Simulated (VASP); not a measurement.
Wanted: the native input for a VASP 6.6.1 run.

| Item | Value |
| --- | --- |
| Task | single point |
| Functional | PBE |
| Potentials or basis | VASP PAW PBE potentials, release 64 (Al, O) |
| Cutoff | 600 eV |
| k mesh | 5 × 5 × 2 |
| Occupations | gaussian, width 0.2 eV |
| Spin | no spin polarisation |
| Dipole correction | no |
| Further INCAR settings | ALGO = Normal; EDIFF = 1e-06; NBANDS = 28 |

The structure of AlO6 lies in POSCAR:

```
AlO6
1.0
    3.6352169591      0.0000000030      0.0000000000
   -1.8176084821      3.1481902334      0.0000000000
    0.0000000000      0.0000000000      7.5966018930
Al O
1 6
Direct
    0.0000000000      0.0000000000      0.0000000000
    0.3333333333      0.6666666667      0.1692069385
    0.3333333333      0.6666666667      0.8307930615
    0.6666666667      0.3333333333      0.8307930615
    0.6666666667      0.3333333333      0.1692069385
    0.0000000000      0.0000000000      0.2327258051
    0.0000000000      0.0000000000      0.7672741949
```

The cell was generated, and may not be a known phase.

These files were run (other wordings do the same):

INCAR

```
PREC     = Accurate       # precision mode
ENCUT    = 600            # plane-wave cutoff, eV
EDIFF    = 1E-6           # SCF threshold, eV
ISMEAR   = 0              # smearing method
SIGMA    = 0.2            # smearing width, eV
LREAL    = False          # projectors in reciprocal space
LASPH    = True           # aspherical terms in the spheres
NELM     = 120            # most SCF steps
ALGO     = Normal         # electronic algorithm
ISIF     = 2              # what is computed and relaxed
LWAVE    = False          # write WAVECAR
LCHARG   = False          # write CHGCAR
GGA      = PE             # functional
NBANDS   = 28             # bands
GGA_COMPAT= False
```

KPOINTS

```
Automatic mesh
0
Gamma
  5 5 2
```

Potentials or basis: VASP PAW PBE potentials, release 64 (Al, O).

Launch:

```sh
$ cat potpaw_PBE.64/Al/POTCAR potpaw_PBE.64/O/POTCAR > POTCAR
$ mpirun -np 1 vasp_std > vasp.out
```

Results of the run:

* Pressure: 0.1 GPa
* Largest force: 0.070 eV/Å
* Band gap on the k mesh: zero (an odd number of electrons rules out a gap without spin polarisation)

Caveat: the k points lie up to 0.41 Å⁻¹ apart, too coarse for converged energies and pressures of a metal; an odd number of electrons without spin polarisation forces a metal; a magnetic or distorted state may lie lower.

It took 45 s on 1 thread of Intel(R) Xeon(R) Processor (Emerald Rapids) (shared host), peak memory 0.23 GiB.
